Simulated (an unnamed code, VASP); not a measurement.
## Two plane-wave programs on Sc2Al

The input INCAR:

```
  ALGO = Fast
  EDIFF = 1E-6
  ENCUT = 520
  GGA = PS
  ISIF = 2
  ISMEAR = -1
  LASPH = True
  LCHARG = False
  LREAL = False
  LWAVE = False
  NBANDS = 34
  NELM = 80
  PREC = Accurate
  SIGMA = 0.2
```

Contents of KPOINTS:

```
k-points
0
Gamma
  12 12 6
```

The input POSCAR:

```
Sc2Al
1.0
    4.8926114005      0.0000000000      0.0000000000
   -2.4463057002      4.2371257637      0.0000000000
    0.0000000000      0.0000000000      6.1614205700
Sc Al
4 2
Direct
    0.0000000000      0.0000000000      0.0000000000
    0.0000000000      0.0000000000      0.5000000000
    0.3333333333      0.6666666667      0.7500000000
    0.6666666667      0.3333333333      0.2500000000
    0.3333333333      0.6666666667      0.2500000000
    0.6666666667      0.3333333333      0.7500000000
```

Input for the unnamed code:

```yaml
crystal:
  lattice:
    - [4.8926114005, 0.0, 0.0]
    - [-2.4463057002, 4.2371257637, 0.0]
    - [0.0, 0.0, 6.16142057]
  atoms:
    - { symbol: Sc, position: [0.0, 0.0, 0.0] }
    - { symbol: Sc, position: [0.0, 0.0, 0.5] }
    - { symbol: Sc, position: [0.3333333333, 0.6666666667, 0.75] }
    - { symbol: Sc, position: [0.6666666667, 0.3333333333, 0.25] }
    - { symbol: Al, position: [0.3333333333, 0.6666666667, 0.25] }
    - { symbol: Al, position: [0.6666666667, 0.3333333333, 0.75] }
basis:
  ecutwfc: 420
kpoints:
  mp_grid: { grid: [12, 12, 6] }
hamiltonian:
  xc: pbesol
scf:
  occupations: { method: fermi_dirac, width: 0.2 }
output:
  forces: true
  stress: true
  eigenvalues: true
```

Alike in both runs: task single point; functional PBEsol; k mesh 12 × 12 × 6; occupations fermi-dirac, width 0.2 eV; no spin polarisation.

|  | VASP | unnamed code |
| --- | --- | --- |
| version | VASP 6.6.1 | unnamed code |
| potentials or method | VASP PAW PBE potentials, release 64 (Sc_sv, Al) | scalar-relativistic, plane waves, PAW |
| plane-wave cutoff (eV) | 520 | 420 |
| valence electrons in the cell | 50 | 50 |

|  | VASP | unnamed code | unnamed code less VASP |
| --- | --- | --- | --- |
| gap on the k mesh at the Fermi level (eV) | none | none | - |
| pressure (GPa) | -1.7 | -1.8 | -0.09 |
| traceless stress, the component that is largest in VASP (GPa) | -0.15 | -0.13 | +0.021 |

VASP's potentials were made for PBE, not for PBEsol. A gap of «none» marks a metal or a gap that the smearing closes. The functional is the same, so the differences come from potentials, cutoffs and numerics.

Cost of the runs:

|  | unnamed code | VASP |
| --- | --- | --- |
| wall time | 18 s | not given |
| run on | 1 thread | 1 core |
| processor | Arm Neoverse V2 | AMD EPYC 9R45 (Zen 5) |
| launch command | `dft run input.yaml --threads 1 --pin off --max-ram 2560MiB --backend cpu --events-out ev --progress --plain --runs-dir out` | `mpirun -np 1 vasp_std > vasp.out` |

Each run was timed once on a host shared with other jobs, which can slow it. A time includes anything else that the run computed. The unnamed code was a development build. These times show the scale of the cost.
